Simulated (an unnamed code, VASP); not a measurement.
# In2O3 in VASP and in the unnamed code

```
In O
1.0
    -5.08065    5.08065    5.08065
     5.08065   -5.08065    5.08065
     5.08065    5.08065   -5.08065
In O
16 24
Direct
  0.50000 0.50000 0.50000
  0.50000 0.00000 0.00000
  0.00000 0.50000 0.00000
  0.00000 0.00000 0.50000
  0.25000 0.71598 0.46598
  0.75000 0.78402 0.03402
  0.46598 0.25000 0.71598
  0.03402 0.75000 0.78402
  0.71598 0.46598 0.25000
  0.78402 0.03402 0.75000
  0.75000 0.28402 0.53402
  0.25000 0.21598 0.96598
  0.53402 0.75000 0.28402
  0.96598 0.25000 0.21598
  0.28402 0.53402 0.75000
  0.21598 0.96598 0.25000
  0.53672 0.77217 0.54454
  0.72763 0.99219 0.95546
  0.96328 0.50781 0.23545
  0.77237 0.72783 0.26455
  0.54454 0.53672 0.77217
  0.95546 0.72763 0.99219
  0.23545 0.96328 0.50781
  0.26455 0.77237 0.72783
  0.77217 0.54454 0.53672
  0.99219 0.95546 0.72763
  0.50781 0.23545 0.96328
  0.72783 0.26455 0.77237
  0.46328 0.22783 0.45546
  0.27237 0.00781 0.04454
  0.03672 0.49219 0.76455
  0.22763 0.27217 0.73545
  0.45546 0.46328 0.22783
  0.04454 0.27237 0.00781
  0.76455 0.03672 0.49219
  0.73545 0.22763 0.27217
  0.22783 0.45546 0.46328
  0.00781 0.04454 0.27237
  0.49219 0.76455 0.03672
  0.27217 0.73545 0.22763
```

Alike in both runs: functional PBEsol; k mesh 2 × 2 × 2; no spin polarisation.

The unnamed code relaxed the structure, and its values are those at the end. VASP's run is a single point on that final structure, the one shown.

```csv
,VASP,unnamed code
version,VASP 6.6.1,unnamed code
potentials or method,"VASP PAW PBE potentials, release 64 (In_d, O)","scalar-relativistic, plane waves, PAW"
plane-wave cutoff (eV),520,420
occupations,"gaussian, width 0.01 eV",fixed
valence electrons in the cell,352,352
```

|  | VASP | unnamed code | unnamed code less VASP |
| --- | --- | --- | --- |
| gap on the k mesh at the Fermi level (eV) | 1.03 | 1.04 | +0.008 |
| least direct gap on the mesh (eV) | 1.03 | 1.04 | +0.008 |
| pressure (GPa) | 0.5 | 0.0 | -0.48 |
| rms of the force components (eV/Å) | 0.006 | 0.000 | -0.0057 |

VASP's potentials were made for PBE, not for PBEsol.

The k mesh is coarse, so the values compare programs but aren't converged.

Cost of the runs:

- unnamed code: 81 s of wall time on 4 threads of an Intel Xeon Platinum 8259CL (Skylake/Cascade Lake), started by `dft run input.yaml --threads 4 --pin off --max-ram 16384MiB --backend cpu --events-out ev --progress --plain --runs-dir out`.

Each time is that of a single run on a host shared with other jobs, which can slow it. The unnamed code's time covers its whole relaxation, of 8 steps. The unnamed code was a development build.
